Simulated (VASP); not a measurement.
# Si (P-1) in VASP: relaxation of cell and atoms with r2SCAN

Aim: the relaxation of cell and atoms of Si with r2SCAN.

Program: VASP 6.6.1. These are calculated values, not measurements. Logs are shortened: lines on timing, memory, paths and dates and some standing lists are left out, and cuts for length are marked.

**1. The cell of the first run**

The typed cell holds 2 atoms: a = 3.850 Å, b = 3.850 Å, c = 3.850 Å, α = 60.00°, β = 60.00°, γ = 60.00°.

**2. Relaxation of cell and atoms, r2SCAN**

Contents of POSCAR:

```
Si
1.0
    0.0000000000      2.7221053415      2.7221053415
    2.7221053415      0.0000000000      2.7221053415
    2.7221053415      2.7221053415      0.0000000000
Si
2
Direct
    0.4566175330      0.4971146932      0.5296604854
    0.7933824670      0.7528853068      0.7203395146
```

Contents of INCAR.step1:

```
SYSTEM = Si
PREC = Accurate
ENCUT = 600
ISMEAR = 0
SIGMA = 0.05
LREAL = .False.
LASPH = .True.
NELM = 80
GGA = PE
ALGO = Normal
EDIFF = 1E-4
LWAVE = .True.
LCHARG = .False.
```

Contents of INCAR.step2:

```
SYSTEM = Si
PREC = Accurate
ENCUT = 600
EDIFF = 1E-7
ISMEAR = 0
SIGMA = 0.05
LREAL = .False.
LASPH = .True.
NELM = 80
ALGO = Normal
ISIF = 3
LWAVE = .False.
LCHARG = .False.
METAGGA = R2SCAN
LMIXTAU = .True.
IBRION = 2
NSW = 100
EDIFFG = -0.01
ISTART = 1
```

Contents of KPOINTS:

```
regular mesh
0
Gamma
  8 8 8
  0 0 0
```

Potentials or basis: VASP PAW PBE potentials, release 64 (Si).

Launch:

```bash
$ cat potpaw_PBE.64/Si/POTCAR > POTCAR
$ cp INCAR.step1 INCAR
$ mpirun -np 1 vasp_std > vasp.out
$ cp INCAR.step2 INCAR
$ mpirun -np 1 vasp_std > vasp.out
```

OUTCAR:

```text
SYSTEM = Si
   PREC = Accurate
   ENCUT = 600
   EDIFF = 1E-7
   ISMEAR = 0
   LREAL = .False.
   LASPH = .True.
   NELM = 80
   ISIF = 3
   METAGGA = R2SCAN
   IBRION = 2
   NSW = 100
   EDIFFG = -0.01
   ISTART = 1

 ion  position               nearest neighbor table
   1  0.457  0.497  0.530-   2 2.09   2 2.36   2 2.48   2 2.55
   2  0.793  0.753  0.720-   1 2.09   1 2.36   1 2.48   1 2.55

  LATTYP: Found a face centered cubic cell.
 ALAT       =     5.4442106830

  Lattice vectors:

 A1 = (   0.0000000000,   2.7221053415,   2.7221053415)
 A2 = (   2.7221053415,   0.0000000000,   2.7221053415)
 A3 = (   2.7221053415,   2.7221053415,   0.0000000000)

Analysis of symmetry for initial positions (statically):
=====================================================================
 Subroutine PRICEL returns:
 Original cell was already a primitive cell.

 Routine SETGRP: Setting up the symmetry group for a
 face centered cubic supercell.

 Subroutine GETGRP returns: Found  2 space group operations
 (whereof  1 operations were pure point group operations)
 out of a pool of 48 trial point group operations.

The static configuration has the point symmetry C_1 .
 The point group associated with its full space group is S_2 .

Analysis of symmetry for dynamics (positions and initial velocities):
=====================================================================
 Subroutine PRICEL returns:
 Original cell was already a primitive cell.

 Routine SETGRP: Setting up the symmetry group for a
 face centered cubic supercell.

 Subroutine GETGRP returns: Found  2 space group operations
 (whereof  1 operations were pure point group operations)
 out of a pool of 48 trial point group operations.

The dynamic configuration has the point symmetry C_1 .
 The point group associated with its full space group is S_2 .

 Subroutine INISYM returns: Found  2 space group operations
 (whereof  1 operations are pure point group operations),
 and found     1 'primitive' translations

----------------------------------------------------------------------------------------

                                     Primitive cell

  volume of cell :      40.3408

  direct lattice vectors                    reciprocal lattice vectors
     0.000000000  2.722105341  2.722105341    -0.183681356  0.183681356  0.183681356
     2.722105341  0.000000000  2.722105341     0.183681356 -0.183681356  0.183681356
     2.722105341  2.722105341  0.000000000     0.183681356  0.183681356 -0.183681356

  length of vectors
     3.849638292  3.849638292  3.849638292     0.318145441  0.318145441  0.318145441

  position of ions in fractional coordinates (direct lattice)
     0.456617533  0.497114693  0.529660485
     0.793382467  0.752885307  0.720339515

  ion indices of the primitive-cell ions
   primitive index   ion index
                 1           1
                 2           2

----------------------------------------------------------------------------------------

 KPOINTS: regular mesh

Automatic generation of k-mesh.
 Grid dimensions read from file:
 generate k-points for:    8    8    8

 Generating k-lattice:

  Cartesian coordinates                     Fractional coordinates (reciprocal lattice)
    -0.022960169  0.022960169  0.022960169     0.125000000  0.000000000  0.000000000
     0.022960169 -0.022960169  0.022960169     0.000000000  0.125000000  0.000000000
     0.022960169  0.022960169 -0.022960169     0.000000000  0.000000000  0.125000000

  Length of vectors
     0.039768180  0.039768180  0.039768180

  Shift w.r.t. Gamma in fractional coordinates (k-lattice)
     0.000000000  0.000000000  0.000000000

 Subroutine IBZKPT returns following result:
 ===========================================

 Found    260 irreducible k-points:

 Following reciprocal coordinates:
            Coordinates               Weight
  0.000000  0.000000  0.000000      1.000000
  0.125000  0.000000  0.000000      2.000000
  0.000000  0.125000  0.000000      2.000000
  0.000000  0.000000  0.125000      2.000000
  0.125000  0.125000  0.125000      2.000000
  0.250000  0.000000  0.000000      2.000000
[... 16 lines left out ...]
  0.125000  0.000000  0.250000      2.000000
  0.125000  0.125000 -0.125000      2.000000
 [... further k-points ...]
   k-points           NKPTS =    260   k-points in BZ     NKDIM =    260   number of bands    NBANDS=      8
   number of dos      NEDOS =    301   number of ions     NIONS =      2
   total plane-waves  NPLWV =  32768
   dimension x,y,z NGX =    32 NGY =   32 NGZ =   32
   dimension x,y,z NGXF=    64 NGYF=   64 NGZF=   64
   ions per type =               2
   NGX,Y,Z   is equivalent  to a cutoff of  13.82, 13.82, 13.82 a.u.
   NGXF,Y,Z  is equivalent  to a cutoff of  27.64, 27.64, 27.64 a.u.
 SYSTEM =  Si
   PREC   = accura    normal or accurate (medium, high low for compatibility)
   ISTART =      1    job   : 0-new  1-cont  2-samecut
   ICHARG =      0    charge: 1-file 2-atom 10-const
   ISPIN  =      1    spin polarized calculation?
   LNONCOLLINEAR =      F non collinear calculations
   LSORBIT =      F    spin-orbit coupling
   LASPH  =      T    aspherical Exc in radial PAW
   ENCUT  =  600.0 eV  44.10 Ry    6.64 a.u.   7.69  7.69  7.69*2*pi/ulx,y,z
   NELM   =     80;   NELMIN=  2; NELMDL=  0     # of ELM steps
   EDIFF  = 0.1E-06   stopping-criterion for ELM
   LREAL  =      F    real-space projection
   EDIFFG = -.1E-01   stopping-criterion for IOM
   NSW    =    100    number of steps for IOM
   IBRION =      2    ionic relax: 0-MD 1-quasi-New 2-CG
   NFREE  =      1    steps in history (QN), initial steepest desc. (CG)
   ISIF   =      3    stress and relaxation
   ISYM   =      2    0-nonsym 1-usesym 2-fastsym
   POTIM  = 0.5000    time-step for ionic-motion
   TEBEG  =    0.0;   TEEND  =   0.0 temperature during run
   PSTRESS=    0.0 pullay stress
   NELECT =       8.0000    total number of electrons
   NUPDOWN=      -1.0000    fix difference up-down
   EMIN   =  10.00;   EMAX   =-10.00  energy-range for DOS
   EFERMI =   0.00;   METHOD = LEGACY
   ISMEAR =     0;   SIGMA  =   0.05  broadening in eV -4-tet -1-fermi 0-gaus
   EFERMI_NEDOS =   21; number of points for ismear=-14 and -15
   IALGO  =     38    algorithm
   IMIX   =      4    mixing-type and parameters
     AMIX     =   0.40;   BMIX     =  1.00
     AMIX_MAG =   1.60;   BMIX_MAG =  1.00
  volume/ion in A,a.u.               =      20.17       136.12
  Fermi-wavevector in a.u.,A,eV,Ry     =   0.954677  1.804078 12.400467  0.911409
  Thomas-Fermi vector in A             =   2.083446
   LORBIT       =      0    0 simple, 1 ext, 2 COOP (PROOUT), +10 PAW based schemes
   METAGGA = R2SCAN    functional components
   LHFCALC =     F    Hartree Fock is set to
   AEXX    =    0.0000 exact exchange contribution
   IVDW    =     0    specifies the selected vdW correction
   LEPSILON=     F    determine dielectric tensor
   LRPA    =     F    only Hartree local field effects (RPA)
 conjugate gradient relaxation of ions
 non-spin polarized calculation
 Gauss-broadening in eV      SIGMA  =   0.05
  energy-cutoff  :      600.00
  volume of cell :       40.34
 maximum number of plane-waves:      1365
   NGX = 15   NGY = 15   NGZ = 15

--------------------------------------- Ionic step        1  -------------------------------------------

 number of electron       8.0000000 magnetization

 Free energy of the ion-electron system (eV)
  ---------------------------------------------------
  ext. energy  EPLUGINS =         0.00000000
  ---------------------------------------------------
  free energy    TOTEN  =       -16.83526980 eV

  energy without entropy =      -16.83497096  energy(sigma->0) =      -16.83512038

------------------------ aborting loop because EDIFF is reached ----------------------------------------

  FORCE on cell =-STRESS in cart. coord.  units (eV):
  Direction    XX          YY          ZZ          XY          YZ          ZX
  --------------------------------------------------------------------------------------
  -------------------------------------------------------------------------------------
  Total        1.1041597      1.3809006      0.3270014     -3.0275487      1.9915760     -1.6099637
  in kB       43.8528373     54.8438871     12.9871960   -120.2422082     79.0974859    -63.9413639
  external PRESSURE =      37.2279735 kB  Pullay stress =       0.0000000 kB
[... 89 lines left out ...]
  FREE ENERGIE OF THE ION-ELECTRON SYSTEM (eV)
  ---------------------------------------------------
  free  energy   TOTEN  =       -17.4273091627 eV

  energy  without entropy=      -17.4273063131  energy(sigma->0) =      -17.42730774

[... ionic steps 4 to 11 ...]

--------------------------------------- Ionic step       12  -------------------------------------------

 number of electron       8.0000000 magnetization

------------------------ aborting loop because EDIFF is reached ----------------------------------------

  FORCE on cell =-STRESS in cart. coord.  units (eV):
  Direction    XX          YY          ZZ          XY          YZ          ZX
  --------------------------------------------------------------------------------------
  -------------------------------------------------------------------------------------
  Total       -0.0126601     -0.0146744      0.0139430      0.0318764      0.0001760     -0.0139462
  in kB       -0.5039006     -0.5840736      0.5549643      1.2687574      0.0070046     -0.5550897
  external PRESSURE =      -0.1776700 kB  Pullay stress =       0.0000000 kB
[... 57 lines left out ...]
  energy  without entropy=      -17.5468582262  energy(sigma->0) =      -17.54685823

--------------------------------------- Ionic step       14  -------------------------------------------

 number of electron       8.0000000 magnetization

 Free energy of the ion-electron system (eV)
  ---------------------------------------------------
  ext. energy  EPLUGINS =         0.00000000
  ---------------------------------------------------
  free energy    TOTEN  =       -17.54688981 eV

  energy without entropy =      -17.54688981  energy(sigma->0) =      -17.54688981

 E-fermi :   5.8942     XC(G=0):  -9.8347

 val. band max:        5.6909593845   @ k =   0.0000   0.0000   0.0000
 cond. band min:       6.5073711132   @ k =   0.3750   0.3750   0.0000
 fundamental gap:      0.8164117286
 Fermi energy:         5.8941990318

 k-point     1 :       0.0000    0.0000    0.0000
  band No.  band energies     occupation
      1      -6.8026      2.00000
      2       5.6867      2.00000
      3       5.6873      2.00000
      4       5.6910      2.00000
      5       8.4406      0.00000
      6       8.4449      0.00000
      7       8.4471      0.00000
      8       9.6163      0.00000
[... 243 lines left out ...]
 k-point    24 :       0.1250    0.1250   -0.1250
  band No.  band energies     occupation
      1      -6.0248      2.00000
      2       2.3662      2.00000
      3       4.3025      2.00000
      4       4.4092      2.00000
      5       8.0613      0.00000
      6       9.7354      0.00000
      7      10.4587      0.00000
      8      10.8060      0.00000

 [... further k-points ...]

------------------------ aborting loop because EDIFF is reached ----------------------------------------

  FORCE on cell =-STRESS in cart. coord.  units (eV):
  Direction    XX          YY          ZZ          XY          YZ          ZX
  --------------------------------------------------------------------------------------
  -------------------------------------------------------------------------------------
  Total       -0.0003828     -0.0011225      0.0107448      0.0005715      0.0026502     -0.0105404
  in kB       -0.0152408     -0.0446911      0.4278020      0.0227536      0.1055157     -0.4196628
  external PRESSURE =       0.1226234 kB  Pullay stress =       0.0000000 kB
[... 17 lines left out ...]
  FREE ENERGIE OF THE ION-ELECTRON SYSTEM (eV)
  ---------------------------------------------------
  free  energy   TOTEN  =       -17.5468898052 eV

  energy  without entropy=      -17.5468898052  energy(sigma->0) =      -17.54688981

 reached required accuracy - stopping structural energy minimisation
```

Wall time 19 min (1 thread of Intel Xeon 6975P-C (Granite Rapids), shared host); peak memory 0.24 GiB.

Results:

```
Free energy                           : -17.5469 eV
Relaxed volume                        : 20.12 Å³/atom
Relaxed cell                          : a = 3.846 Å, b = 3.847 Å, c = 3.847 Å, α = 59.99°, β = 59.98°, γ = 60.01°
Space group after relaxing (to 0.1 Å) : Fd-3m (No. 227)
Energy gained by relaxing             : 355.8 meV/atom
Ionic steps                           : 14
Pressure after relaxing               : 0.0 GPa
Band gap on the k mesh                : 0.82 eV (least direct gap 2.75 eV)
```

Forces on the atoms (eV/Å):
```
Si  -0.001  0.002 -0.001
Si   0.001 -0.002  0.001
```

Step by step:
```csv
step,energy change (eV),largest force (eV/Å),pressure (GPa),volume (Å³)
1,0.0000,5.1677,3.72,40.34
2,0.0197,1.7598,3.08,42.77
3,-0.5920,1.1483,-2.47,41.40
4,-0.5963,1.1744,-2.44,41.33
5,-0.5973,1.2171,-2.38,41.27
6,-0.6768,0.4492,1.19,39.85
7,-0.6838,0.1089,0.23,40.16
8,-0.7084,0.2179,0.51,40.04
9,-0.7084,0.2224,0.52,40.04
10,-0.7111,0.1003,-0.21,40.34
11,-0.7114,0.0619,-0.05,40.27
12,-0.7116,0.0220,-0.02,40.25
13,-0.7116,0.0154,-0.02,40.26
14,-0.7116,0.0024,0.01,40.24
```

Final structure:
```cif
data_structure
_symmetry_space_group_name_H-M 'P 1'
_symmetry_Int_Tables_number 1
_cell_length_a 3.8460
_cell_length_b 3.8470
_cell_length_c 3.8470
_cell_angle_alpha 59.989
_cell_angle_beta 59.979
_cell_angle_gamma 60.008
_cell_volume 40.24
loop_
_atom_site_label
_atom_site_type_symbol
_atom_site_fract_x
_atom_site_fract_y
_atom_site_fract_z
_atom_site_occupancy
Si1 Si 0.50002 0.49999 0.50001 1
Si2 Si 0.74998 0.75001 0.74999 1
```

Caveat: the PAW data sets were made with another functional, which shifts forces and pressure a little. A k mesh can miss the band edges.
